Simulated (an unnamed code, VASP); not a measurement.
# One calculation of SiO2, two programs

```
Si O
1.0
     4.17730    0.00000    0.00000
     0.00000    4.17730    0.00000
     0.00000    0.00000    2.66520
Si O
2 4
Direct
  0.00000 0.00000 0.00000
  0.50000 0.50000 0.50000
  0.30590 0.30590 0.99250
  0.19410 0.80590 0.50000
  0.69410 0.69410 0.00000
  0.80590 0.19410 0.50000
```

Alike in both runs: task single point; functional PBE; k mesh 6 × 6 × 8; no spin polarisation.

```csv
,VASP,unnamed code
version,VASP 6.6.1,unnamed code
potentials or method,"VASP PAW PBE potentials, release 64 (Si, O)","plane waves, PAW"
plane-wave cutoff (eV),520,420
occupations,"gaussian, width 0.01 eV",fixed
valence electrons in the cell,32,32
```

|  | VASP | unnamed code | unnamed code less VASP |
| --- | --- | --- | --- |
| rms of the force components (eV/Å) | 0.124 | 0.119 | -0.0045 |

Atom by atom the forces differ by 0.009 eV/Å (rms over components).
